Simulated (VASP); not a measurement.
# TaS2 (r_r1.a) in VASP: single point with PBEsol+D4

Aim: the single point of TaS2 (r_r1.a) with PBEsol+D4.

Program: VASP 6.6.1. These are calculated values, not measurements. Logs are shortened: lines on timing, memory, paths and dates and some standing lists are left out, and cuts for length are marked.

## 1. The cell of the first run

The cell holds a slab with vacuum, 3 atoms: a = 3.236 Å, b = 3.236 Å, c = 24.520 Å, α = 90.00°, β = 90.00°, γ = 120.00°.

## 2. Single point, PBEsol+D4

Input file INCAR:

```
SYSTEM = TaS2
  ALGO = Normal
  DIPOL = 0.5 0.5 0.378
  EDIFF = 1E-6
  ENCUT = 400
  GGA = PS
  GGA_COMPAT = .False.
  IDIPOL = 3
  ISIF = 2
  ISMEAR = 0
  IVDW = 13
  LASPH = .True.
  LCHARG = .False.
  LDIPOL = .True.
  LREAL = .False.
  LWAVE = .False.
  NBANDS = 18
  NELM = 120
  NELMDL = -8
  PREC = Accurate
  SIGMA = 0.04
```

Input file KPOINTS:

```
k-points
0
Gamma
  12 12 1
  0 0 0
```

Input file POSCAR:

```
TaS2
1.0
    3.2356025453      0.0000000000      0.0000000000
   -1.6178012726      2.8021140008      0.0000000000
    0.0000000000      0.0000000000     24.5200000000
S Ta
2 1
Direct
    0.6666666667      0.3333333333      0.3139692346
    0.6666666667      0.3333333333      0.4425728285
    0.3333333333      0.6666666667      0.3783925085
```

Potentials or basis: VASP PAW PBE potentials, release 64 (S, Ta_pv).

Command:

```sh
$ cat potpaw_PBE.64/S/POTCAR potpaw_PBE.64/Ta_pv/POTCAR > POTCAR
$ mpirun -np 1 vasp_std > vasp.out
```

OUTCAR:

```text
SYSTEM = TaS2
   EDIFF = 1E-6
   ENCUT = 400
   GGA = PS
   ISIF = 2
   ISMEAR = 0
   IVDW = 13
   LASPH = .True.
   LREAL = .False.
   NELM = 120
   NELMDL = -8
   PREC = Accurate

 ion  position               nearest neighbor table
   1  0.667  0.333  0.314-   3 2.45   3 2.45   3 2.45
   2  0.667  0.333  0.443-   3 2.44   3 2.44   3 2.44
   3  0.333  0.667  0.378-   2 2.44   2 2.44   2 2.44   1 2.45   1 2.45   1 2.45

  LATTYP: Found a hexagonal cell.
 ALAT       =     3.2356025453
 C/A-ratio  =     7.5781866458

  Lattice vectors:

 A1 = (   3.2356025453,   0.0000000000,   0.0000000000)
 A2 = (  -1.6178012726,   2.8021140008,   0.0000000000)
 A3 = (   0.0000000000,   0.0000000000,  24.5200000000)

Analysis of symmetry for initial positions (statically):
=====================================================================
 Subroutine PRICEL returns:
 Original cell was already a primitive cell.

 Routine SETGRP: Setting up the symmetry group for a
 hexagonal supercell.

 Subroutine GETGRP returns: Found  6 space group operations
 (whereof  6 operations were pure point group operations)
 out of a pool of 24 trial point group operations.

The static configuration has the point symmetry C_3v.

Analysis of symmetry for dynamics (positions and initial velocities):
=====================================================================
 Subroutine PRICEL returns:
 Original cell was already a primitive cell.

 Routine SETGRP: Setting up the symmetry group for a
 hexagonal supercell.

 Subroutine GETGRP returns: Found  6 space group operations
 (whereof  6 operations were pure point group operations)
 out of a pool of 24 trial point group operations.

The dynamic configuration has the point symmetry C_3v.

 Subroutine INISYM returns: Found  6 space group operations
 (whereof  6 operations are pure point group operations),
 and found     1 'primitive' translations

----------------------------------------------------------------------------------------

                                     Primitive cell

  volume of cell :     222.3112

  direct lattice vectors                    reciprocal lattice vectors
     3.235602545  0.000000000  0.000000000     0.309061446  0.178436709  0.000000000
    -1.617801273  2.802114001  0.000000000     0.000000000  0.356873418  0.000000000
     0.000000000  0.000000000 24.520000000     0.000000000  0.000000000  0.040783034

  length of vectors
     3.235602545  3.235602545 24.520000000     0.356873418  0.356873418  0.040783034

  position of ions in fractional coordinates (direct lattice)
     0.666666667  0.333333333  0.313969235
     0.666666667  0.333333333  0.442572828
     0.333333333  0.666666667  0.378392508

  ion indices of the primitive-cell ions
   primitive index   ion index
                 1           1
                 2           2
                 3           3

----------------------------------------------------------------------------------------

 KPOINTS: k-points

Automatic generation of k-mesh.
 Grid dimensions read from file:
 generate k-points for:   12   12    1

 Generating k-lattice:

  Cartesian coordinates                     Fractional coordinates (reciprocal lattice)
     0.025755120  0.014869726  0.000000000     0.083333333  0.000000000  0.000000000
     0.000000000  0.029739451  0.000000000     0.000000000  0.083333333  0.000000000
     0.000000000  0.000000000  0.040783034     0.000000000  0.000000000  1.000000000

  Length of vectors
     0.029739451  0.029739451  0.040783034

  Shift w.r.t. Gamma in fractional coordinates (k-lattice)
     0.000000000  0.000000000  0.000000000

 Subroutine IBZKPT returns following result:
 ===========================================

 Found     19 irreducible k-points:

 Following reciprocal coordinates:
            Coordinates               Weight
  0.000000  0.000000  0.000000      1.000000
  0.083333 -0.000000  0.000000      6.000000
  0.166667 -0.000000  0.000000      6.000000
  0.250000 -0.000000  0.000000      6.000000
  0.333333 -0.000000  0.000000      6.000000
  0.416667  0.000000  0.000000      6.000000
[... 11 lines left out ...]
  0.333333  0.250000  0.000000     12.000000
  0.333333  0.333333  0.000000      2.000000
   k-points           NKPTS =     19   k-points in BZ     NKDIM =     19   number of bands    NBANDS=     18
   number of dos      NEDOS =    301   number of ions     NIONS =      3
   total plane-waves  NPLWV =  92160
   dimension x,y,z NGX =    24 NGY =   24 NGZ =  160
   dimension x,y,z NGXF=    48 NGYF=   48 NGZF=  320
   ions per type =               2   1
   NGX,Y,Z   is equivalent  to a cutoff of  12.33, 12.33, 10.85 a.u.
   NGXF,Y,Z  is equivalent  to a cutoff of  24.66, 24.66, 21.70 a.u.
 SYSTEM =  TaS2
   PREC   = accura    normal or accurate (medium, high low for compatibility)
   ISTART =      0    job   : 0-new  1-cont  2-samecut
   ICHARG =      2    charge: 1-file 2-atom 10-const
   ISPIN  =      1    spin polarized calculation?
   LNONCOLLINEAR =      F non collinear calculations
   LSORBIT =      F    spin-orbit coupling
   LASPH  =      T    aspherical Exc in radial PAW
   ENCUT  =  400.0 eV  29.40 Ry    5.42 a.u.   5.28  5.28 39.99*2*pi/ulx,y,z
   NELM   =    120;   NELMIN=  2; NELMDL= -8     # of ELM steps
   EDIFF  = 0.1E-05   stopping-criterion for ELM
   LREAL  =      F    real-space projection
   EDIFFG = 0.1E-04   stopping-criterion for IOM
   NSW    =      0    number of steps for IOM
   IBRION =     -1    ionic relax: 0-MD 1-quasi-New 2-CG
   NFREE  =      0    steps in history (QN), initial steepest desc. (CG)
   ISIF   =      2    stress and relaxation
   ISYM   =      2    0-nonsym 1-usesym 2-fastsym
   POTIM  = 0.5000    time-step for ionic-motion
   TEBEG  =    0.0;   TEEND  =   0.0 temperature during run
   PSTRESS=    0.0 pullay stress
   NELECT =      23.0000    total number of electrons
   NUPDOWN=      -1.0000    fix difference up-down
   EMIN   =  10.00;   EMAX   =-10.00  energy-range for DOS
   EFERMI =   0.00;   METHOD = LEGACY
   ISMEAR =     0;   SIGMA  =   0.04  broadening in eV -4-tet -1-fermi 0-gaus
   EFERMI_NEDOS =   21; number of points for ismear=-14 and -15
   IALGO  =     38    algorithm
   IMIX   =      4    mixing-type and parameters
     AMIX     =   0.40;   BMIX     =  1.00
     AMIX_MAG =   1.60;   BMIX_MAG =  1.00
  volume/ion in A,a.u.               =      74.10       500.08
  Fermi-wavevector in a.u.,A,eV,Ry     =   0.768535  1.452320  8.036227  0.590646
  Thomas-Fermi vector in A             =   1.869329
   LORBIT       =      0    0 simple, 1 ext, 2 COOP (PROOUT), +10 PAW based schemes
   GGA     = PS    functional components
   LHFCALC =     F    Hartree Fock is set to
   AEXX    =    0.0000 exact exchange contribution
   IVDW    =    13    specifies the selected vdW correction
   LEPSILON=     F    determine dielectric tensor
   LRPA    =     F    only Hartree local field effects (RPA)
 non-spin polarized calculation
 Gauss-broadening in eV      SIGMA  =   0.04
  energy-cutoff  :      400.00
  volume of cell :      222.31
 maximum number of plane-waves:      4065
 NGX is ok and might be reduce to    24
   NGX = 11   NGY = 11   NGZ = 79

 dipolmoment           0.000000      0.000000      0.000305 electrons x Angstroem

 number of electron      23.0000003 magnetization

 dipolmoment           0.000000      0.000000     -0.000717 electrons x Angstroem

 Free energy of the ion-electron system (eV)
  ---------------------------------------------------
  ext. energy  EPLUGINS =         0.00000000
  ---------------------------------------------------
  free energy    TOTEN  =       -24.55952744 eV

  energy without entropy =      -24.55754529  energy(sigma->0) =      -24.55853636

 E-fermi :  -3.2219     XC(G=0):  -3.0895

 val. band max:       -3.2468298385   @ k =   0.2500  -0.0000   0.0000
 cond. band min:      -3.0867861768   @ k =   0.3333   0.1667   0.0000
 fundamental gap:      0.1600436617
 Fermi energy:        -3.2219103322

 k-point     1 :       0.0000    0.0000    0.0000
  band No.  band energies     occupation
      1     -37.4546      2.00000
      2     -37.2662      2.00000
      3     -37.2662      2.00000
      4     -17.4019      2.00000
      5     -15.7774      2.00000
      6      -9.0259      2.00000
[... 10 lines left out ...]
     17       1.9064      0.00000
     18       2.4791      0.00000

 k-point     2 :       0.0833   -0.0000    0.0000
  band No.  band energies     occupation
      1     -37.4491      2.00000
      2     -37.2948      2.00000
      3     -37.2726      2.00000
      4     -17.2898      2.00000
      5     -15.7420      2.00000
      6      -8.8908      2.00000
[... 10 lines left out ...]
     17       2.3208      0.00000
     18       2.6157      0.00000

 k-point     3 :       0.1667   -0.0000    0.0000
  band No.  band energies     occupation
      1     -37.4342      2.00000
      2     -37.3721      2.00000
      3     -37.2903      2.00000
      4     -16.9723      2.00000
      5     -15.6416      2.00000
      6      -8.5251      2.00000
[... 10 lines left out ...]
     17       2.8959      0.00000
     18       3.0063      0.00000

 k-point     4 :       0.2500   -0.0000    0.0000
  band No.  band energies     occupation
      1     -37.4759      2.00000
      2     -37.4138      2.00000
      3     -37.3142      2.00000
      4     -16.5052      2.00000
      5     -15.4948      2.00000
      6      -8.1425      2.00000
[... 10 lines left out ...]
     17       3.4575      0.00000
     18       3.6065      0.00000

 k-point     5 :       0.3333   -0.0000    0.0000
  band No.  band energies     occupation
      1     -37.5777      2.00000
      2     -37.3932      2.00000
      3     -37.3380      2.00000
      4     -15.9841      2.00000
      5     -15.3345      2.00000
      6      -8.4324      2.00000
[... 10 lines left out ...]
     17       3.7642      0.00000
     18       4.2777      0.00000

 k-point     6 :       0.4167    0.0000    0.0000
  band No.  band energies     occupation
      1     -37.6509      2.00000
      2     -37.3781      2.00000
      3     -37.3554      2.00000
      4     -15.5515      2.00000
      5     -15.2065      2.00000
      6      -8.9338      2.00000
[... 10 lines left out ...]
     17       3.0762      0.00000
     18       4.6842      0.00000

 k-point     7 :       0.5000   -0.0000    0.0000
  band No.  band energies     occupation
      1     -37.6775      2.00000
      2     -37.3726      2.00000
      3     -37.3617      2.00000
      4     -15.3781      2.00000
      5     -15.1569      2.00000
      6      -9.1365      2.00000
[... 10 lines left out ...]
     17       2.4695      0.00000
     18       4.8274      0.00000

 k-point     8 :       0.0833    0.0833    0.0000
  band No.  band energies     occupation
      1     -37.4389      2.00000
      2     -37.3463      2.00000
      3     -37.2861      2.00000
      4     -17.0749      2.00000
      5     -15.6739      2.00000
      6      -8.6372      2.00000
[... 10 lines left out ...]
     17       2.7621      0.00000
     18       2.8802      0.00000
[... 124 lines left out ...]
     17       4.4023      0.00000
     18       4.7306      0.00000

 k-point    15 :       0.3333    0.1667    0.0000
  band No.  band energies     occupation
      1     -37.6264      2.00000
      2     -37.4153      2.00000
      3     -37.3727      2.00000
      4     -15.3956      2.00000
      5     -15.1387      2.00000
      6      -8.6028      2.00000
[... 10 lines left out ...]
     17       3.5934      0.00000
     18       5.2553      0.00000

 k-point    16 :       0.4167    0.1667    0.0000
  band No.  band energies     occupation
      1     -37.6441      2.00000
      2     -37.4265      2.00000
      3     -37.3679      2.00000
      4     -15.2433      2.00000
      5     -15.0904      2.00000
      6      -8.7317      2.00000
[... 10 lines left out ...]
     17       3.0315      0.00000
     18       5.7430      0.00000

 k-point    17 :       0.2500    0.2500    0.0000
  band No.  band energies     occupation
      1     -37.6022      2.00000
      2     -37.4404      2.00000
      3     -37.3727      2.00000
      4     -15.4013      2.00000
      5     -15.1325      2.00000
      6      -8.3492      2.00000
[... 10 lines left out ...]
     17       4.1602      0.00000
     18       5.1272      0.00000

 k-point    18 :       0.3333    0.2500    0.0000
  band No.  band energies     occupation
      1     -37.6071      2.00000
      2     -37.4816      2.00000
      3     -37.3651      2.00000
      4     -15.1654      2.00000
      5     -15.0496      2.00000
      6      -8.3163      2.00000
[... 10 lines left out ...]
     17       3.6956      0.00000
     18       4.9928      0.00000

 k-point    19 :       0.3333    0.3333    0.0000
  band No.  band energies     occupation
      1     -37.5759      2.00000
      2     -37.5301      2.00000
      3     -37.3624      2.00000
      4     -15.0801      2.00000
      5     -15.0136      2.00000
      6      -8.3707      2.00000
[... 10 lines left out ...]
     17       3.9639      0.00000
     18       4.4131      0.00000

------------------------ aborting loop because EDIFF is reached ----------------------------------------

 vacuum level on the upper side and lower side of the slab       (xc-potential included)        -0.018        -0.002

  DFT-D4 for vdW energy calculation

  Edisp (eV):   -0.38039

  FORCE on cell =-STRESS in cart. coord.  units (eV):
  Direction    XX          YY          ZZ          XY          YZ          ZX
  --------------------------------------------------------------------------------------
  -------------------------------------------------------------------------------------
  Total       1.55301     1.55301    -0.02339     0.00000     0.00000    -0.00000
  in kB      11.19239    11.19239    -0.16860     0.00000     0.00000    -0.00000
  external pressure =        7.41 kB  Pullay stress =        0.00 kB

 VOLUME and BASIS-vectors are now :
 -----------------------------------------------------------------------------
  energy-cutoff  :      400.00
  volume of cell :      222.31
      direct lattice vectors                 reciprocal lattice vectors
     3.235602545  0.000000000  0.000000000     0.309061446  0.178436709  0.000000000
    -1.617801273  2.802114001  0.000000000     0.000000000  0.356873418  0.000000000
     0.000000000  0.000000000 24.520000000     0.000000000  0.000000000  0.040783034

 POSITION                                       TOTAL-FORCE (eV/Angst)
 -----------------------------------------------------------------------------------
      1.61780      0.93404      7.69853        -0.000000      0.000000      0.039022
      1.61780      0.93404     10.85189         0.000000     -0.000000      0.037381
     -0.00000      1.86808      9.27818        -0.000000      0.000000     -0.076403
 -----------------------------------------------------------------------------------
    total drift:                               -0.000000      0.000000     -0.000023

  FREE ENERGIE OF THE ION-ELECTRON SYSTEM (eV)
  ---------------------------------------------------
  free  energy   TOTEN  =       -24.9399127306 eV

  energy  without entropy=      -24.9379305831  energy(sigma->0) =      -24.93892166

 vacuum level on the upper side and lower side of the slab         2.636         2.655
```

Run time: 3 min. Hardware: 1 thread of Intel Xeon 8259CL, shared host; peak memory 0.29 GiB.

What came out:

```
Free energy                : -24.9399 eV
Largest force              : 0.076 eV/Å
Dispersion energy per atom : -0.127 eV
```

Forces on the atoms (eV/Å):
```
S    0.000  0.000  0.039
S    0.000  0.000  0.037
Ta   0.000  0.000 -0.076
```

Caveat: the PAW data sets were made with another functional, which shifts forces and pressure a little; spin-orbit coupling is left out, which moves the levels of the heavy elements.
